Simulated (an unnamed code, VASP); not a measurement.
# Two plane-wave programs on Bi

File INCAR:

```
SYSTEM = Bi
ALGO = Normal
EDIFF = 1E-6
ENCUT = 520
GGA = PE
ISIF = 2
ISMEAR = 0
IVDW = 13
LASPH = .True.
LCHARG = .False.
LREAL = .False.
LWAVE = .False.
NBANDS = 22
NELM = 100
PREC = Accurate
SIGMA = 0.1
```

Contents of KPOINTS:

```
k-points
0
Gamma
  6 6 6
  0 0 0
```

POSCAR

```
Bi
1.0
    2.2675000000      1.3091417354      3.9380000000
   -2.2675000000      1.3091417354      3.9380000000
    0.0000000000     -2.6182834708      3.9380000000
Bi
2
Direct
    0.2340000000      0.2340000000      0.2340000000
    0.7660000000      0.7660000000      0.7660000000
```

Input for the unnamed code:

```yaml
crystal:
  lattice:
    - [2.2675, 1.3091417354, 3.938]
    - [-2.2675, 1.3091417354, 3.938]
    - [0.0, -2.6182834708, 3.938]
  atoms:
    - { symbol: Bi, position: [0.234, 0.234, 0.234] }
    - { symbol: Bi, position: [0.766, 0.766, 0.766] }
basis:
  ecutwfc: 420
kpoints:
  mp_grid: { grid: [6, 6, 6] }
hamiltonian:
  xc: pbe
  dispersion: d4
  pseudopotentials: { kind: paw }
scf:
  occupations: { method: gaussian, width: 0.1 }
output:
  forces: true
  stress: true
  eigenvalues: true
```

Alike in both runs: task single point; functional PBE; dispersion D4; k mesh 6 × 6 × 6; occupations gaussian, width 0.1 eV; no spin polarisation.

|  | VASP | unnamed code |
| --- | --- | --- |
| version | VASP 6.6.1 | unnamed code |
| potentials or method | VASP PAW PBE potentials, release 64 (Bi_d) | scalar-relativistic, plane waves, PAW |
| plane-wave cutoff (eV) | 520 | 420 |
| valence electrons in the cell | 30 | 30 |

|  | VASP | unnamed code | unnamed code less VASP |
| --- | --- | --- | --- |
| gap on the k mesh at the Fermi level (eV) | none | none | - |
| pressure (GPa) | -0.1 | -0.1 | +0.05 |
| traceless stress, the component that is largest in VASP (GPa) | 0.06 | 0.06 | -0.001 |
| rms of the force components (eV/Å) | 0.070 | 0.067 | -0.0030 |

Atom by atom the forces differ by 0.003 eV/Å (rms over components). A gap of «none» marks a metal or a gap that the smearing closes.

Neither program's run includes spin-orbit coupling.

Cost of the runs:

|  | unnamed code | VASP |
| --- | --- | --- |
| wall time | 2 s | not given |
| run on | 1 thread | 1 core |
| processor | Arm Neoverse V2 | Intel Xeon Platinum 8259CL (Skylake/Cascade Lake) |
| launch command | `dft run input.yaml --threads 1 --pin off --max-ram 3072MiB --backend cpu --events-out ev --progress --plain --runs-dir out` | `mpirun -np 1 vasp_std > vasp.out` |

Each time is that of a single run on a shared host, so it is rough. A time includes anything else that the run computed. The unnamed code was a development build.
